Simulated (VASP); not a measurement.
# ZrSi7 (Cm) in VASP: single point with PBE

Aim: the single point of ZrSi7 with PBE.

All numbers are computed with VASP 6.6.1; they aren't measurements. Logs are shortened: lines on timing, memory, paths and dates and some standing lists are left out, and cuts for length are marked.

**1. The cell of the first run**

It takes space group Cm (No. 8, monoclinic). The conventional cell has a = 7.202 Å, b = 7.189 Å, c = 5.388 Å, α = 90.00°, β = 107.12°, γ = 90.00°. Zr (site symmetry m) has 13 Si at 2.72 to 3.14 Å within 3.6 Å. Within 3.1 Å of Si (site symmetry 1) lie 6 Si at 2.36 to 2.89 Å and 2 Zr at 2.72 to 2.98 Å. Si (site symmetry 1) has 7 Si at 2.42 to 2.95 Å and 2 Zr at 2.90 to 3.14 Å within 3.2 Å. Si (site symmetry 1) has 6 Si at 2.42 to 2.85 Å and 2 Zr at 2.82 to 2.85 Å within 3.2 Å. Si (site symmetry m) has 12 Si at 2.46 to 3.36 Å and 1 Zr at 2.78 Å within 3.4 Å.

**2. Single point, PBE**

INCAR

```
  PREC = Accurate
  ENCUT = 500
  EDIFF = 1E-6
  ISMEAR = 0
  SIGMA = 0.1
  LREAL = F
  LASPH = T
  NELM = 120
  ALGO = Normal
  ISIF = 2
  LWAVE = F
  LCHARG = T
  GGA = PE
  LELF = T
  LVHAR = T
  NBANDS = 30
  GGA_COMPAT = F
```

KPOINTS

```
Automatic mesh
0
Gamma
  4 4 4
```

POSCAR

```
ZrSi7
1.0
    3.6010030625     -3.5945265355      0.0000000000
    3.6010030625      3.5945265355      0.0000000000
   -1.5858182348      0.0000000000      5.1495818263
Zr Si
1 7
Direct
    0.7147765595      0.7147765595      0.7080930030
    0.5470711880      0.2194075198      0.8595787981
    0.8964386590      0.5153940497      0.1794235804
    0.1786466944      0.8380823937      0.5274081392
    0.2194075198      0.5470711880      0.8595787981
    0.5153940497      0.8964386590      0.1794235804
    0.8380823937      0.1786466944      0.5274081392
    0.0537570467      0.0537570467      0.1220906548
```

Potentials or basis: VASP PAW PBE potentials, release 64 (Zr_sv, Si).

Launch:

```console
cat potpaw_PBE.64/Zr_sv/POTCAR potpaw_PBE.64/Si/POTCAR > POTCAR
mpirun -np 1 vasp_std > vasp.out
```

OUTCAR:

```text
PREC = Accurate
   ENCUT = 500
   EDIFF = 1E-6
   ISMEAR = 0
   LREAL = F
   LASPH = T
   NELM = 120
   ISIF = 2
   GGA = PE

 ion  position               nearest neighbor table
   1  0.715  0.715  0.708-   5 2.72   2 2.72   8 2.78   7 2.82   4 2.82   7 2.85   4 2.85   3 2.90
                             6 2.90   5 2.98   2 2.98   3 3.14   6 3.14
   2  0.547  0.219  0.860-   5 2.36   3 2.46   7 2.53   6 2.64   1 2.72   4 2.77   8 2.89   1 2.98

   3  0.896  0.515  0.179-   4 2.42   8 2.46   2 2.46   5 2.64   6 2.74   7 2.85   1 2.90   8 2.95
                             1 3.14
   4  0.179  0.838  0.527-   3 2.42   7 2.45   5 2.53   8 2.61   2 2.77   1 2.82   6 2.85   1 2.85

   5  0.219  0.547  0.860-   2 2.36   6 2.46   4 2.53   3 2.64   1 2.72   7 2.77   8 2.89   1 2.98

   6  0.515  0.896  0.179-   7 2.42   8 2.46   5 2.46   2 2.64   3 2.74   4 2.85   1 2.90   8 2.95
                             1 3.14
   7  0.838  0.179  0.527-   6 2.42   4 2.45   2 2.53   8 2.61   5 2.77   1 2.82   3 2.85   1 2.85

   8  0.054  0.054  0.122-   3 2.46   6 2.46   4 2.61   7 2.61   1 2.78   5 2.89   2 2.89   3 2.95
                             6 2.95

  LATTYP: Found a base centered monoclinic cell.
 ALAT       =     7.2020061250
 B/A-ratio  =     0.9982014658
 C/A-ratio  =     0.7481566902
 COS(beta)  =    -0.2943115847

  Lattice vectors:

 A1 = (   3.6010030625,  -3.5945265355,   0.0000000000)
 A2 = (   3.6010030625,   3.5945265355,   0.0000000000)
 A3 = (  -1.5858182348,   0.0000000000,   5.1495818263)

Analysis of symmetry for initial positions (statically):
=====================================================================
 Subroutine PRICEL returns:
 Original cell was already a primitive cell.

 Routine SETGRP: Setting up the symmetry group for a
 base centered monoclinic supercell.

 Subroutine GETGRP returns: Found  2 space group operations
 (whereof  2 operations were pure point group operations)
 out of a pool of  4 trial point group operations.

The static configuration has the point symmetry C_1h.

Analysis of symmetry for dynamics (positions and initial velocities):
=====================================================================
 Subroutine PRICEL returns:
 Original cell was already a primitive cell.

 Routine SETGRP: Setting up the symmetry group for a
 base centered monoclinic supercell.

 Subroutine GETGRP returns: Found  2 space group operations
 (whereof  2 operations were pure point group operations)
 out of a pool of  4 trial point group operations.

The dynamic configuration has the point symmetry C_1h.

 Subroutine INISYM returns: Found  2 space group operations
 (whereof  2 operations are pure point group operations),
 and found     1 'primitive' translations

----------------------------------------------------------------------------------------

                                     Primitive cell

  volume of cell :     133.3114

  direct lattice vectors                    reciprocal lattice vectors
     3.601003062 -3.594526536  0.000000000     0.138850201 -0.139100378  0.042759041
     3.601003062  3.594526536  0.000000000     0.138850201  0.139100378  0.042759041
    -1.585818235  0.000000000  5.149581826     0.000000000  0.000000000  0.194190525

  length of vectors
     5.088009834  5.088009834  5.388229065     0.201138333  0.201138333  0.194190525

  position of ions in fractional coordinates (direct lattice)
     0.714776560  0.714776560  0.708093003
     0.547071188  0.219407520  0.859578798
     0.896438659  0.515394050  0.179423580
     0.178646694  0.838082394  0.527408139
     0.219407520  0.547071188  0.859578798
     0.515394050  0.896438659  0.179423580
     0.838082394  0.178646694  0.527408139
     0.053757047  0.053757047  0.122090655

  ion indices of the primitive-cell ions
   primitive index   ion index
                 1           1
                 2           2
                 3           3
                 4           4
                 5           5
                 6           6
                 7           7
                 8           8

----------------------------------------------------------------------------------------

 KPOINTS: Automatic mesh

Automatic generation of k-mesh.
 Grid dimensions read from file:
 generate k-points for:    4    4    4

 Generating k-lattice:

  Cartesian coordinates                     Fractional coordinates (reciprocal lattice)
     0.034712550 -0.034775095  0.010689760     0.250000000 -0.000000000  0.000000000
     0.034712550  0.034775095  0.010689760    -0.000000000  0.250000000  0.000000000
     0.000000000  0.000000000  0.048547631     0.000000000  0.000000000  0.250000000

  Length of vectors
     0.050284583  0.050284583  0.048547631

  Shift w.r.t. Gamma in fractional coordinates (k-lattice)
     0.000000000  0.000000000  0.000000000

 Subroutine IBZKPT returns following result:
 ===========================================

 Found     24 irreducible k-points:

 Following reciprocal coordinates:
            Coordinates               Weight
  0.000000  0.000000  0.000000      1.000000
  0.250000  0.000000  0.000000      4.000000
  0.500000  0.000000  0.000000      2.000000
  0.250000  0.250000  0.000000      2.000000
  0.500000  0.250000  0.000000      4.000000
 -0.250000  0.250000  0.000000      2.000000
[... 16 lines left out ...]
 -0.250000  0.250000  0.500000      2.000000
  0.500000  0.500000  0.500000      1.000000
   k-points           NKPTS =     24   k-points in BZ     NKDIM =     24   number of bands    NBANDS=     30
   number of dos      NEDOS =    301   number of ions     NIONS =      8
   total plane-waves  NPLWV =  64000
   dimension x,y,z NGX =    40 NGY =   40 NGZ =   40
   dimension x,y,z NGXF=    80 NGYF=   80 NGZF=   80
   ions per type =               1   7
   NGX,Y,Z   is equivalent  to a cutoff of  13.07, 13.07, 12.34 a.u.
   NGXF,Y,Z  is equivalent  to a cutoff of  26.14, 26.14, 24.68 a.u.
 SYSTEM =  unknown system
   PREC   = accura    normal or accurate (medium, high low for compatibility)
   ISTART =      0    job   : 0-new  1-cont  2-samecut
   ICHARG =      2    charge: 1-file 2-atom 10-const
   ISPIN  =      1    spin polarized calculation?
   LNONCOLLINEAR =      F non collinear calculations
   LSORBIT =      F    spin-orbit coupling
   LASPH  =      T    aspherical Exc in radial PAW
   ENCUT  =  500.0 eV  36.75 Ry    6.06 a.u.   9.28  9.28  9.82*2*pi/ulx,y,z
   NELM   =    120;   NELMIN=  2; NELMDL= -5     # of ELM steps
   EDIFF  = 0.1E-05   stopping-criterion for ELM
   LREAL  =      F    real-space projection
   EDIFFG = 0.1E-04   stopping-criterion for IOM
   NSW    =      0    number of steps for IOM
   IBRION =     -1    ionic relax: 0-MD 1-quasi-New 2-CG
   NFREE  =      0    steps in history (QN), initial steepest desc. (CG)
   ISIF   =      2    stress and relaxation
   ISYM   =      2    0-nonsym 1-usesym 2-fastsym
   POTIM  = 0.5000    time-step for ionic-motion
   TEBEG  =    0.0;   TEEND  =   0.0 temperature during run
   PSTRESS=    0.0 pullay stress
   NELECT =      40.0000    total number of electrons
   NUPDOWN=      -1.0000    fix difference up-down
   EMIN   =  10.00;   EMAX   =-10.00  energy-range for DOS
   EFERMI =   0.00;   METHOD = LEGACY
   ISMEAR =     0;   SIGMA  =   0.10  broadening in eV -4-tet -1-fermi 0-gaus
   EFERMI_NEDOS =   21; number of points for ismear=-14 and -15
   IALGO  =     38    algorithm
   IMIX   =      4    mixing-type and parameters
     AMIX     =   0.40;   BMIX     =  1.00
     AMIX_MAG =   1.60;   BMIX_MAG =  1.00
  volume/ion in A,a.u.               =      16.66       112.45
  Fermi-wavevector in a.u.,A,eV,Ry     =   1.095988  2.071117 16.343177  1.201190
  Thomas-Fermi vector in A             =   2.232322
   LORBIT       =      0    0 simple, 1 ext, 2 COOP (PROOUT), +10 PAW based schemes
   GGA     = PE    functional components
   LHFCALC =     F    Hartree Fock is set to
   AEXX    =    0.0000 exact exchange contribution
   IVDW    =     0    specifies the selected vdW correction
   LEPSILON=     F    determine dielectric tensor
   LRPA    =     F    only Hartree local field effects (RPA)
 non-spin polarized calculation
 Gauss-broadening in eV      SIGMA  =   0.10
  energy-cutoff  :      500.00
  volume of cell :      133.31
 maximum number of plane-waves:      3406
 NGX is ok and might be reduce to    40

 number of electron      40.0000000 magnetization

 Free energy of the ion-electron system (eV)
  ---------------------------------------------------
  ext. energy  EPLUGINS =         0.00000000
  ---------------------------------------------------
  free energy    TOTEN  =       -46.04279966 eV

  energy without entropy =      -46.02091315  energy(sigma->0) =      -46.03185641

 E-fermi :   8.8455     XC(G=0): -10.7285

 val. band max:        8.8356820063   @ k =   0.2500   0.2500   0.5000
 cond. band min:       8.8462681222   @ k =   0.0000   0.0000   0.2500
 fundamental gap:      0.0105861158
 Fermi energy:         8.8455018071

 k-point     1 :       0.0000    0.0000    0.0000
  band No.  band energies     occupation
      1     -39.8818      2.00000
      2     -18.0505      2.00000
      3     -18.0141      2.00000
      4     -17.9964      2.00000
      5      -4.2572      2.00000
      6       0.1623      2.00000
[... 22 lines left out ...]
     29      12.8374      0.00000
     30      13.2552      0.00000

 k-point     2 :       0.2500    0.0000    0.0000
  band No.  band energies     occupation
      1     -39.8818      2.00000
      2     -18.0532      2.00000
      3     -18.0157      2.00000
      4     -17.9966      2.00000
      5      -3.9068      2.00000
      6      -1.2298      2.00000
[... 718 lines left out ...]
 k-point    24 :       0.5000    0.5000    0.5000
  band No.  band energies     occupation
      1     -39.8815      2.00000
      2     -18.0595      2.00000
      3     -18.0232      2.00000
      4     -17.9990      2.00000
      5      -1.7526      2.00000
      6      -1.3646      2.00000
[... 22 lines left out ...]
     29      12.5561      0.00000
     30      12.8143      0.00000

------------------------ aborting loop because EDIFF is reached ----------------------------------------

  FORCE on cell =-STRESS in cart. coord.  units (eV):
  Direction    XX          YY          ZZ          XY          YZ          ZX
  --------------------------------------------------------------------------------------
  -------------------------------------------------------------------------------------
  Total       -0.6047493     -0.2799780      0.8550023      0.0000000      0.0000000     -0.2596460
  in kB       -7.2680646     -3.3648623     10.2756830      0.0000000      0.0000000     -3.1205062
  external PRESSURE =      -0.1190813 kB  Pullay stress =       0.0000000 kB

 VOLUME and BASIS-vectors are now :
 -----------------------------------------------------------------------------
  energy-cutoff  :      500.00
  volume of cell :      133.31
      direct lattice vectors                 reciprocal lattice vectors
     3.601003062 -3.594526536  0.000000000     0.138850201 -0.139100378  0.042759041
     3.601003062  3.594526536  0.000000000     0.138850201  0.139100378  0.042759041
    -1.585818235  0.000000000  5.149581826     0.000000000  0.000000000  0.194190525

 POSITION                                       TOTAL-FORCE (eV/Angst)
 -----------------------------------------------------------------------------------
      4.02492      0.00000      3.64638        -0.041117     -0.000000     -0.083396
      1.39696     -1.17780      4.42647        -0.010746      0.041148     -0.010370
      4.79948     -1.36967      0.92396        -0.051310     -0.047198      0.091841
      2.82487      2.37036      2.71593         0.047408      0.041527     -0.031391
      1.39696      1.17780      4.42647        -0.010746     -0.041148     -0.010370
      4.79948      1.36967      0.92396        -0.051310      0.047198      0.091841
      2.82487     -2.37036      2.71593         0.047408     -0.041527     -0.031391
      0.19354      0.00000      0.62872         0.070413     -0.000000     -0.016763
 -----------------------------------------------------------------------------------
    total drift:                                0.000044     -0.000000      0.000059

  FREE ENERGIE OF THE ION-ELECTRON SYSTEM (eV)
  ---------------------------------------------------
  free  energy   TOTEN  =       -46.0427996636 eV

  energy  without entropy=      -46.0209131549  energy(sigma->0) =      -46.03185641
```

Wall time 2.7 min (1 thread of Intel Xeon 8481C, shared host); peak memory 0.27 GiB.

Results:

```yaml
Free_energy: -46.0428 eV
Pressure: 0.0 GPa
Largest_force: 0.115 eV/Å
Band_gap_on_the_k_mesh: zero (bands 20 and 21 overlap by 0.90 eV)
```

Forces on the atoms (eV/Å):
```
Zr  -0.041  0.000 -0.083
Si  -0.011  0.041 -0.010
Si  -0.051 -0.047  0.092
Si   0.047  0.042 -0.031
Si  -0.011 -0.041 -0.010
Si  -0.051  0.047  0.092
Si   0.047 -0.042 -0.031
Si   0.070  0.000 -0.017
```
